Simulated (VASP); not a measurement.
Sr:

```xyz
1
Lattice="0.0000 3.0423 3.0423 3.0423 0.0000 3.0423 3.0423 3.0423 0.0000" Properties=species:S:1:pos:R:3 pbc="T T T"
Sr    0.0000    0.0000    0.0000
```

```yaml
Program: VASP 6.6.1
Task: relaxation of volume and atoms at fixed shape
Functional: PBEsol
Potentials_or_basis: VASP PAW PBE potentials, release 64 (Sr_sv)
Cutoff: 600 eV
k_mesh: 6 × 6 × 6
Occupations: fermi-dirac, width 0.1 eV
Spin: no spin polarisation
```

At the start: pressure -0.8 GPa; volume 56.32 Å³/atom.

Task: Where does the relaxation end?

Result: Over 3 steps the energy falls by 10.3 meV/atom and the volume is 52.28 Å³/atom (-7.2 %); space group Fm-3m (No. 225, to 0.1 Å) before and after.

Step by step:
| step | energy change (eV) | largest force (eV/Å) | pressure (GPa) | volume (Å³) |
| --- | --- | --- | --- | --- |
| 1 | 0.0000 | 0.0000 | -0.81 | 56.32 |
| 2 | -0.0084 | 0.0000 | -0.37 | 54.04 |
| 3 | -0.0103 | 0.0000 | 0.02 | 52.28 |

Final structure:
```yaml
crystal:
  lattice:
    - [0.00000, 2.96772, 2.96772]
    - [2.96772, 0.00000, 2.96772]
    - [2.96772, 2.96772, 0.00000]
  atoms:
    - { symbol: Sr, position: [0.00000, 0.00000, 0.00000] }
```

Caveat: the PAW data sets were made with another functional, which shifts forces and pressure a little.

Time and hardware: the PBEsol cell relaxation behind this took 15 s (wall time) on one MPI rank of Intel Xeon 8481C. Launch command: `mpirun -np 1 vasp_std > vasp.out`. The host was shared with other jobs.
